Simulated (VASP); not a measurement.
# Ag8Br7 (a cell with a defect) in VASP: relaxation of the atoms with PBE

Aim: the relaxation of the atoms of Ag8Br7 (a cell with a defect) with PBE.

All numbers are computed with VASP 6.6.1; they aren't measurements. Logs are shortened: lines on timing, memory, paths and dates and some standing lists are left out, and cuts for length are marked.

## Step 1: The cell of the first run

The cell holds a defect, 15 atoms: a = 8.262 Å, b = 8.262 Å, c = 8.262 Å, α = 60.00°, β = 60.00°, γ = 60.00°.

## Step 2: Relaxation of the atoms, PBE (atoms taken out)

Input file INCAR:

```
PREC     = Accurate       # precision mode
ENCUT    = 450            # plane-wave cutoff, eV
EDIFF    = 1E-7           # SCF threshold, eV
ISMEAR   = 0              # smearing method
SIGMA    = 0.05           # smearing width, eV
LREAL    = False          # projectors in reciprocal space
LASPH    = True           # aspherical terms in the spheres
NELM     = 120            # most SCF steps
ALGO     = Normal         # electronic algorithm
ISIF     = 2              # what is computed and relaxed
LWAVE    = False          # write WAVECAR
LCHARG   = False          # write CHGCAR
GGA      = PE             # functional
IBRION   = 2              # ionic algorithm
NSW      = 70             # ionic steps
EDIFFG   = -0.02          # ionic threshold
GGA_COMPAT= False        
NELMIN   = 4
```

Input file KPOINTS:

```
Automatic mesh
0
Gamma
  4 4 4
```

Input file POSCAR:

```
Ag8Br7
1.0
    0.0000000000      5.8419510504     -5.8419510504
    5.8419510504      5.8419510504      0.0000000000
    5.8419510504      0.0000000000     -5.8419510504
Ag Br
8 7
Direct
    0.2500000000      0.7500000000      0.2500000000
    0.2500000000      0.2500000000      0.2500000000
    0.7500000000      0.7500000000      0.2500000000
    0.7500000000      0.2500000000      0.2500000000
    0.2500000000      0.7500000000      0.7500000000
    0.2500000000      0.2500000000      0.7500000000
    0.7500000000      0.7500000000      0.7500000000
    0.7500000000      0.2500000000      0.7500000000
    0.5000000000     -0.5000000000      0.0000000000
    1.0000000000      0.5000000000      0.0000000000
    1.0000000000      0.0000000000      0.0000000000
    0.5000000000      0.5000000000      0.5000000000
    0.5000000000      0.0000000000      0.5000000000
    1.0000000000      0.5000000000      0.5000000000
    1.0000000000      0.0000000000      0.5000000000
```

Potentials or basis: VASP PAW PBE potentials, release 64 (Ag, Br).

On the command line:

```sh
$ cat potpaw_PBE.64/Ag/POTCAR potpaw_PBE.64/Br/POTCAR > POTCAR
$ mpirun -np 1 vasp_std > vasp.out
```

OUTCAR:

```text
PREC = Accurate
   ENCUT = 450
   EDIFF = 1E-7
   ISMEAR = 0
   LREAL = False
   LASPH = True
   NELM = 120
   ISIF = 2
   GGA = PE
   IBRION = 2
   NSW = 70
   EDIFFG = -0.02
   NELMIN = 4

 ion  position               nearest neighbor table
   1  0.250  0.750  0.250-   9 2.92  11 2.92  12 2.92  14 2.92  15 2.92
   2  0.250  0.250  0.250-   9 2.92  10 2.92  13 2.92  14 2.92  15 2.92
   3  0.750  0.750  0.250-  10 2.92  11 2.92  12 2.92  13 2.92  14 2.92
   4  0.750  0.250  0.250-   9 2.92  10 2.92  11 2.92  12 2.92  13 2.92  15 2.92
   5  0.250  0.750  0.750-   9 2.92  10 2.92  11 2.92  12 2.92  13 2.92  15 2.92
   6  0.250  0.250  0.750-  10 2.92  11 2.92  12 2.92  13 2.92  14 2.92
   7  0.750  0.750  0.750-   9 2.92  10 2.92  13 2.92  14 2.92  15 2.92
   8  0.750  0.250  0.750-   9 2.92  11 2.92  12 2.92  14 2.92  15 2.92
   9  0.500  0.500  0.000-   1 2.92   2 2.92   4 2.92   5 2.92   7 2.92   8 2.92
  10  0.000  0.500  0.000-   2 2.92   3 2.92   4 2.92   5 2.92   6 2.92   7 2.92
  11  0.000  0.000  0.000-   1 2.92   3 2.92   4 2.92   5 2.92   6 2.92   8 2.92
  12  0.500  0.500  0.500-   1 2.92   3 2.92   4 2.92   5 2.92   6 2.92   8 2.92
  13  0.500  0.000  0.500-   2 2.92   3 2.92   4 2.92   5 2.92   6 2.92   7 2.92
  14  0.000  0.500  0.500-   1 2.92   2 2.92   3 2.92   6 2.92   7 2.92   8 2.92
  15  0.000  0.000  0.500-   1 2.92   2 2.92   4 2.92   5 2.92   7 2.92   8 2.92

  LATTYP: Found a face centered cubic cell.
 ALAT       =    11.6839021008

  Lattice vectors:

 A1 = (   0.0000000000,   5.8419510504,  -5.8419510504)
 A2 = (   5.8419510504,   5.8419510504,   0.0000000000)
 A3 = (   5.8419510504,   0.0000000000,  -5.8419510504)

Analysis of symmetry for initial positions (statically):
=====================================================================
 Subroutine PRICEL returns:
 Original cell was already a primitive cell.

 Routine SETGRP: Setting up the symmetry group for a
 face centered cubic supercell.

 Subroutine GETGRP returns: Found 48 space group operations
 (whereof  8 operations were pure point group operations)
 out of a pool of 48 trial point group operations.

The static configuration has the point symmetry D_2h.
 The point group associated with its full space group is O_h .

Analysis of symmetry for dynamics (positions and initial velocities):
=====================================================================
 Subroutine PRICEL returns:
 Original cell was already a primitive cell.

 Routine SETGRP: Setting up the symmetry group for a
 face centered cubic supercell.

 Subroutine GETGRP returns: Found 48 space group operations
[... 123 lines left out ...]
   PSTRESS=    0.0 pullay stress
   NELECT =     137.0000    total number of electrons
   NUPDOWN=      -1.0000    fix difference up-down
   EMIN   =  10.00;   EMAX   =-10.00  energy-range for DOS
   EFERMI =   0.00;   METHOD = LEGACY
   ISMEAR =     0;   SIGMA  =   0.05  broadening in eV -4-tet -1-fermi 0-gaus
   EFERMI_NEDOS =   21; number of points for ismear=-14 and -15
   IALGO  =     38    algorithm
   IMIX   =      4    mixing-type and parameters
     AMIX     =   0.40;   BMIX     =  1.00
     AMIX_MAG =   1.60;   BMIX_MAG =  1.00
  volume/ion in A,a.u.               =      26.58       179.39
  Fermi-wavevector in a.u.,A,eV,Ry     =   1.146605  2.166769 17.887616  1.314703
  Thomas-Fermi vector in A             =   2.283288
   LORBIT       =      0    0 simple, 1 ext, 2 COOP (PROOUT), +10 PAW based schemes
   GGA     = PE    functional components
   LHFCALC =     F    Hartree Fock is set to
   AEXX    =    0.0000 exact exchange contribution
   IVDW    =     0    specifies the selected vdW correction
   LEPSILON=     F    determine dielectric tensor
   LRPA    =     F    only Hartree local field effects (RPA)
 conjugate gradient relaxation of ions
 non-spin polarized calculation
 Gauss-broadening in eV      SIGMA  =   0.05
  energy-cutoff  :      450.00
  volume of cell :      398.75
 maximum number of plane-waves:      8663
 NGX is ok and might be reduce to    60

--------------------------------------- Ionic step        1  -------------------------------------------

 number of electron     137.0000011 magnetization

 Free energy of the ion-electron system (eV)
  ---------------------------------------------------
  ext. energy  EPLUGINS =         0.00000000
  ---------------------------------------------------
  free energy    TOTEN  =       -35.80774047 eV

  energy without entropy =      -35.80094961  energy(sigma->0) =      -35.80434504

------------------------ aborting loop because EDIFF is reached ----------------------------------------

  FORCE on cell =-STRESS in cart. coord.  units (eV):
  Direction    XX          YY          ZZ          XY          YZ          ZX
  --------------------------------------------------------------------------------------
  -------------------------------------------------------------------------------------
  Total       -1.5886314     -1.5886314     -1.5886314      0.0000000      0.0000000      0.0000000
  in kB       -6.3830755     -6.3830755     -6.3830755      0.0000000      0.0000000      0.0000000
  external PRESSURE =      -6.3830755 kB  Pullay stress =       0.0000000 kB
[... 232 lines left out ...]
--------------------------------------- Ionic step        6  -------------------------------------------

 number of electron     136.9999998 magnetization

 Free energy of the ion-electron system (eV)
  ---------------------------------------------------
  ext. energy  EPLUGINS =         0.00000000
  ---------------------------------------------------
  free energy    TOTEN  =       -35.85995014 eV

  energy without entropy =      -35.85755262  energy(sigma->0) =      -35.85875138

 E-fermi :   3.7892     XC(G=0):  -9.3112

 val. band max:        3.6849778975   @ k =   0.5000   0.0000   0.0000
 cond. band min:       3.8502824045   @ k =   0.5000   0.2500   0.0000
 fundamental gap:      0.1653045070
 Fermi energy:         3.7891625299

 k-point     1 :       0.0000    0.0000    0.0000
  band No.  band energies     occupation
      1     -12.2421      2.00000
      2     -11.9540      2.00000
      3     -11.9540      2.00000
      4     -11.9540      2.00000
      5     -11.9213      2.00000
      6     -11.9213      2.00000
[... 653 lines left out ...]
     79       8.2085      0.00000
     80       8.2085      0.00000
 [bands above 80 left out]

------------------------ aborting loop because EDIFF is reached ----------------------------------------

  FORCE on cell =-STRESS in cart. coord.  units (eV):
  Direction    XX          YY          ZZ          XY          YZ          ZX
  --------------------------------------------------------------------------------------
  -------------------------------------------------------------------------------------
  Total       -4.5604201     -4.5604201     -4.5604201     -0.0000000      0.0000000      0.0000000
  in kB      -18.3236378    -18.3236378    -18.3236378     -0.0000000      0.0000000      0.0000000
  external PRESSURE =     -18.3236378 kB  Pullay stress =       0.0000000 kB
[... 30 lines left out ...]
  FREE ENERGIE OF THE ION-ELECTRON SYSTEM (eV)
  ---------------------------------------------------
  free  energy   TOTEN  =       -35.8599501388 eV

  energy  without entropy=      -35.8575526222  energy(sigma->0) =      -35.85875138

 reached required accuracy - stopping structural energy minimisation
```

OSZICAR:

```text
N       E                     dE             d eps       ncg     rms          rms(c)
DAV:   1     0.849240589386E+03    0.84924E+03   -0.58532E+04  1312   0.134E+03
DAV:   2     0.258605897590E+02   -0.82338E+03   -0.79386E+03  1458   0.293E+02
DAV:   3    -0.354627208030E+02   -0.61323E+02   -0.60456E+02  1476   0.726E+01
[... 61 lines left out ...]
DAV:   7    -0.358599451222E+02    0.14193E-04   -0.10788E-04  1380   0.358E-02    0.205E-02
DAV:   8    -0.358599510003E+02   -0.58781E-05   -0.33845E-05  1502   0.183E-02    0.911E-03
DAV:   9    -0.358599498958E+02    0.11045E-05   -0.33148E-06  1444   0.736E-03    0.638E-03
DAV:  10    -0.358599500903E+02   -0.19451E-06   -0.21878E-06  1344   0.352E-03    0.192E-03
DAV:  11    -0.358599501388E+02   -0.48512E-07   -0.33154E-07  1188   0.241E-03
   6 F= -.35859950E+02 E0= -.35858751E+02  d E =-.522097E-01
```

Wall time 14 min (1 thread of Intel Xeon 6975P-C (Granite Rapids), shared host); peak memory 0.62 GiB.

What came out:

```yaml
Free_energy: -35.8600 eV
Energy_gained_by_relaxing: 3.5 meV/atom
Ionic_steps: 6
Pressure_after_relaxing: -1.8 GPa
Largest_force_after_relaxing: 0.004 eV/Å
Band_gap_on_the_k_mesh: zero (an odd number of electrons rules out a gap without spin polarisation)
```

Forces on the atoms (eV/Å):
```
Ag   0.000  0.004  0.000
Ag  -0.004  0.000  0.000
Ag   0.000  0.000  0.004
Ag   0.000  0.000  0.000
Ag   0.000  0.000  0.000
Ag   0.000  0.000 -0.004
Ag   0.004  0.000  0.000
Ag   0.000 -0.004  0.000
Br   0.000  0.000  0.000
Br   0.000  0.000  0.000
Br   0.000  0.000  0.000
Br   0.000  0.000  0.000
Br   0.000  0.000  0.000
Br   0.000  0.000  0.000
Br   0.000  0.000  0.000
```

The path:
```tsv
step	energy change (eV)	largest force (eV/Å)	pressure (GPa)
1	0.0000	0.1080	-0.64
2	-0.0033	0.1032	-0.67
3	-0.0123	0.0894	-0.76
4	-0.0267	0.0649	-0.93
5	-0.0435	0.0277	-1.25
6	-0.0522	0.0040	-1.83
```

Final structure:
```cif
data_structure
_symmetry_space_group_name_H-M 'P 1'
_symmetry_Int_Tables_number 1
_cell_length_a 8.2618
_cell_length_b 8.2618
_cell_length_c 8.2618
_cell_angle_alpha 60.000
_cell_angle_beta 60.000
_cell_angle_gamma 60.000
_cell_volume 398.75
loop_
_atom_site_label
_atom_site_type_symbol
_atom_site_fract_x
_atom_site_fract_y
_atom_site_fract_z
_atom_site_occupancy
Ag1 Ag 0.27052 0.77052 0.22948 1
Ag2 Ag 0.27052 0.22948 0.22948 1
Ag3 Ag 0.72948 0.77052 0.22948 1
Ag4 Ag 0.75000 0.25000 0.25000 1
Ag5 Ag 0.25000 0.75000 0.75000 1
Ag6 Ag 0.27052 0.22948 0.77052 1
Ag7 Ag 0.72948 0.77052 0.77052 1
Ag8 Ag 0.72948 0.22948 0.77052 1
Br1 Br 0.50000 0.50000 0.00000 1
Br2 Br 0.00000 0.50000 0.00000 1
Br3 Br 0.00000 0.00000 0.00000 1
Br4 Br 0.50000 0.50000 0.50000 1
Br5 Br 0.50000 0.00000 0.50000 1
Br6 Br 0.00000 0.50000 0.50000 1
Br7 Br 0.00000 0.00000 0.50000 1
```

Caveat: the cell differs from its parent crystal (atoms taken out); an odd number of electrons without spin polarisation forces a metal; a magnetic or distorted state may lie lower.

The gap in the log of VASP goes by the Fermi energy; the results here count the filled bands.